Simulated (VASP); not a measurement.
# Hf (Fm-3m) in VASP: a series of runs, part 3 of 3

VASP 6.6.1.

### 6 Electric field gradients, PBE (volume scaled by 0.95)

INCAR

```
PREC     = Accurate       # precision mode
ENCUT    = 400            # plane-wave cutoff, eV
EDIFF    = 1E-8           # SCF threshold, eV
ISMEAR   = -1             # smearing method
SIGMA    = 0.05           # smearing width, eV
LREAL    = F              # projectors in reciprocal space
LASPH    = T              # aspherical terms in the spheres
NELM     = 120            # most SCF steps
ALGO     = Normal         # electronic algorithm
ISIF     = 2              # what is computed and relaxed
LWAVE    = F              # write WAVECAR
LCHARG   = F              # write CHGCAR
GGA      = PE             # functional
LEFG     = T            
NBANDS   = 11             # bands
GGA_COMPAT= F
```

KPOINTS

```
Automatic mesh
0
Gamma
  13 13 13
```

POSCAR

```
Hf
1.0
    0.0000000000      2.2043875502      2.2043875502
    2.2043875502      0.0000000000      2.2043875502
    2.2043875502      2.2043875502      0.0000000000
Hf
1
Direct
    0.0000000000      0.0000000000      0.0000000000
```

Potentials or basis: VASP PAW PBE potentials, release 64 (Hf_pv).

Run with:

```
$ cat potpaw_PBE.64/Hf_pv/POTCAR > POTCAR
$ mpirun -np 1 vasp_std > vasp.out
```

OUTCAR:

```text
PREC = Accurate
   ENCUT = 400
   EDIFF = 1E-8
   ISMEAR = -1
   LREAL = F
   LASPH = T
   NELM = 120
   ISIF = 2
   GGA = PE

 ion  position               nearest neighbor table
   1  0.000  0.000  0.000-

  LATTYP: Found a face centered cubic cell.
 ALAT       =     4.4087751004

  Lattice vectors:

 A1 = (   0.0000000000,   2.2043875502,   2.2043875502)
 A2 = (   2.2043875502,   0.0000000000,   2.2043875502)
 A3 = (   2.2043875502,   2.2043875502,   0.0000000000)

Analysis of symmetry for initial positions (statically):
=====================================================================
 Subroutine PRICEL returns:
 Original cell was already a primitive cell.

 Routine SETGRP: Setting up the symmetry group for a
 face centered cubic supercell.

 Subroutine GETGRP returns: Found 48 space group operations
[... 9 lines left out ...]

 Routine SETGRP: Setting up the symmetry group for a
 face centered cubic supercell.

 Subroutine GETGRP returns: Found 48 space group operations
[... 11 lines left out ...]
                                     Primitive cell

  volume of cell :      21.4237

  direct lattice vectors                    reciprocal lattice vectors
     0.000000000  2.204387550  2.204387550    -0.226820370  0.226820370  0.226820370
     2.204387550  0.000000000  2.204387550     0.226820370 -0.226820370  0.226820370
     2.204387550  2.204387550  0.000000000     0.226820370  0.226820370 -0.226820370

  length of vectors
     3.117474770  3.117474770  3.117474770     0.392864405  0.392864405  0.392864405

  position of ions in fractional coordinates (direct lattice)
     0.000000000  0.000000000  0.000000000

  ion indices of the primitive-cell ions
   primitive index   ion index
                 1           1

----------------------------------------------------------------------------------------

 KPOINTS: Automatic mesh

Automatic generation of k-mesh.
 Grid dimensions read from file:
 generate k-points for:   13   13   13

 Generating k-lattice:

  Cartesian coordinates                     Fractional coordinates (reciprocal lattice)
    -0.017447721  0.017447721  0.017447721     0.076923077  0.000000000  0.000000000
     0.017447721 -0.017447721  0.017447721     0.000000000  0.076923077  0.000000000
     0.017447721  0.017447721 -0.017447721     0.000000000  0.000000000  0.076923077

  Length of vectors
     0.030220339  0.030220339  0.030220339

  Shift w.r.t. Gamma in fractional coordinates (k-lattice)
     0.000000000  0.000000000  0.000000000

 Subroutine IBZKPT returns following result:
 ===========================================

 Found     84 irreducible k-points:

 Following reciprocal coordinates:
            Coordinates               Weight
  0.000000  0.000000  0.000000      1.000000
  0.076923  0.000000  0.000000      8.000000
  0.153846  0.000000  0.000000      8.000000
  0.230769  0.000000  0.000000      8.000000
  0.307692  0.000000  0.000000      8.000000
  0.384615  0.000000  0.000000      8.000000
[... 16 lines left out ...]
  0.384615  0.153846  0.000000     24.000000
  0.461538  0.153846  0.000000     24.000000
[... 23 lines left out ...]
   IBRION =     -1    ionic relax: 0-MD 1-quasi-New 2-CG
   NFREE  =      0    steps in history (QN), initial steepest desc. (CG)
   ISIF   =      2    stress and relaxation
   ISYM   =      2    0-nonsym 1-usesym 2-fastsym
   POTIM  = 0.5000    time-step for ionic-motion
   TEBEG  =    0.0;   TEEND  =   0.0 temperature during run
   PSTRESS=    0.0 pullay stress
   NELECT =      10.0000    total number of electrons
   NUPDOWN=      -1.0000    fix difference up-down
   EMIN   =  10.00;   EMAX   =-10.00  energy-range for DOS
   EFERMI =   0.00;   METHOD = LEGACY
   ISMEAR =    -1;   SIGMA  =   0.05  broadening in eV -4-tet -1-fermi 0-gaus
   EFERMI_NEDOS =   21; number of points for ismear=-14 and -15
   IALGO  =     38    algorithm
   IMIX   =      4    mixing-type and parameters
     AMIX     =   0.40;   BMIX     =  1.00
     AMIX_MAG =   1.60;   BMIX_MAG =  1.00
  volume/ion in A,a.u.               =      21.42       144.57
  Fermi-wavevector in a.u.,A,eV,Ry     =   1.269922  2.399804 21.942125  1.612701
  Thomas-Fermi vector in A             =   2.402937
   LORBIT       =      0    0 simple, 1 ext, 2 COOP (PROOUT), +10 PAW based schemes
   GGA     = PE    functional components
   LHFCALC =     F    Hartree Fock is set to
   AEXX    =    0.0000 exact exchange contribution
   IVDW    =     0    specifies the selected vdW correction
   LEPSILON=     F    determine dielectric tensor
   LRPA    =     F    only Hartree local field effects (RPA)
 non-spin polarized calculation
  energy-cutoff  :      400.00
  volume of cell :       21.42
 maximum number of plane-waves:       399
   NGX = 11   NGY = 11   NGZ = 11

 number of electron      10.0000005 magnetization

 Free energy of the ion-electron system (eV)
  ---------------------------------------------------
  ext. energy  EPLUGINS =         0.00000000
  ---------------------------------------------------
  free energy    TOTEN  =        -9.84173810 eV

  energy without entropy =       -9.83038670  energy(sigma->0) =       -9.83606240

 E-fermi :   5.0393     XC(G=0): -11.4843

 val. band max:        5.0329577215   @ k =  -0.3077   0.3077   0.0000
 cond. band min:       5.0459967871   @ k =  -0.3846   0.3846   0.1538
 fundamental gap:      0.0130390655
 Fermi energy:         5.0393187093

 k-point     1 :       0.0000    0.0000    0.0000
  band No.  band energies     occupation
      1     -24.8082      2.00000
      2     -24.8082      2.00000
      3     -24.8082      2.00000
      4      -2.3112      2.00000
      5       6.4674      0.00000
      6       6.4674      0.00000
      7       6.4674      0.00000
      8       9.4168      0.00000
      9       9.4168      0.00000
     10      16.5054      0.00000
     11      18.2665      0.00000
[... 309 lines left out ...]
 k-point    24 :       0.4615    0.1538    0.0000
  band No.  band energies     occupation
      1     -25.6301      2.00000
      2     -25.0374      2.00000
      3     -24.9812      2.00000
      4       1.8155      2.00000
      5       4.5819      1.99979
      6       5.7121      0.00000
      7       7.0714      0.00000
      8      11.3170      0.00000
      9      11.7549      0.00000
     10      15.0814      0.00000
     11      18.2350      0.00000

 [... further k-points ...]
[... 5 lines left out ...]
  --------------------------------------------------------------------------------------
  -------------------------------------------------------------------------------------
  Total        0.7096331      0.7096331      0.7096331      0.0000000     -0.0000000      0.0000000
  in kB       53.0701853     53.0701853     53.0701853      0.0000000     -0.0000000      0.0000000
  external PRESSURE =      53.0701853 kB  Pullay stress =       0.0000000 kB

 VOLUME and BASIS-vectors are now :
 -----------------------------------------------------------------------------
  energy-cutoff  :      400.00
  volume of cell :       21.42
      direct lattice vectors                 reciprocal lattice vectors
     0.000000000  2.204387550  2.204387550    -0.226820370  0.226820370  0.226820370
     2.204387550  0.000000000  2.204387550     0.226820370 -0.226820370  0.226820370
     2.204387550  2.204387550  0.000000000     0.226820370  0.226820370 -0.226820370

 POSITION                                       TOTAL-FORCE (eV/Angst)
 -----------------------------------------------------------------------------------
      0.00000      0.00000      0.00000         0.000000      0.000000      0.000000
 -----------------------------------------------------------------------------------
    total drift:                                0.000000      0.000000     -0.000000

  FREE ENERGIE OF THE ION-ELECTRON SYSTEM (eV)
  ---------------------------------------------------
  free  energy   TOTEN  =        -9.8417380981 eV

  energy  without entropy=       -9.8303867045  energy(sigma->0) =       -9.83606240

 Electric field gradients (V/A^2)
---------------------------------------------------------------------
 ion       V_xx      V_yy      V_zz      V_xy      V_xz      V_yz
---------------------------------------------------------------------
   1       0.000    -0.000     0.000     0.000     0.000     0.000
---------------------------------------------------------------------

 Electric field gradients after diagonalization (V/A^2)
 (convention: |V_zz| > |V_xx| > |V_yy|)
----------------------------------------------------------------------
 ion       V_xx      V_yy      V_zz     asymmetry (V_yy - V_xx)/ V_zz
----------------------------------------------------------------------
   1      -0.000    -0.000     0.001       0.000
----------------------------------------------------------------------

           NMR quadrupolar parameters

 Cq : quadrupolar parameter    Cq=e*Q*V_zz/h
 eta: asymmetry parameters     (V_yy - V_xx)/ V_zz
 Q  : nuclear electric quadrupole moment in mb (millibarn)
----------------------------------------------------------------------
 ion       Cq(MHz)       eta       Q (mb)
----------------------------------------------------------------------
   1       0.000       0.000       1.000
----------------------------------------------------------------------
```

Run time: 9 s. Hardware: 1 thread of Intel Xeon 6975P-C, shared host; peak memory 0.13 GiB.

Results:

* Free energy: -9.8417 eV
* Pressure: 5.3 GPa
* Band gap on the k mesh: zero (band 5 reaches 6.47 eV, above the bottom of band 6 at 4.47 eV)

Caveat: without QUAD_EFG the Cq values of the log hold for a quadrupole moment of 1 mb, not for the nuclei; spin-orbit coupling is left out, which moves the levels of the heavy elements.

### 7 Summary

```csv
task,cell,cutoff (eV),k mesh for the DOS,occupations for the DOS,gap on the mesh (eV),pressure (GPa)
electric field gradients,"a = 3.171 Å, angles 60.0°, 1 atom",520,-,-,none,-0.4
electric field gradients,"a = 3.197 Å, angles 60.0°, 1 atom",520,-,-,none,-2.8
electric field gradients,"a = 3.223 Å, angles 60.0°, 1 atom",520,-,-,none,-5.0
density of states,"a = 3.171 Å, angles 60.0°, 1 atom",520,20 × 20 × 20,tetrahedron,-,-
electric field gradients,"a = 3.117 Å, angles 60.0°, 1 atom",400,-,-,none,5.3
```

Alike in all rows: level PBE; potentials or basis VASP PAW PBE potentials, release 64 (Hf_pv); no spin polarisation; k mesh 13 × 13 × 13; smearing fermi-dirac 0.05 eV.

Caveats: spin-orbit coupling is left out, which moves the levels of the heavy elements; tetrahedron occupations give inexact forces and stress in metals (some runs).

Total energies depend on the potentials used, so only differences within one code and one set of settings carry meaning.
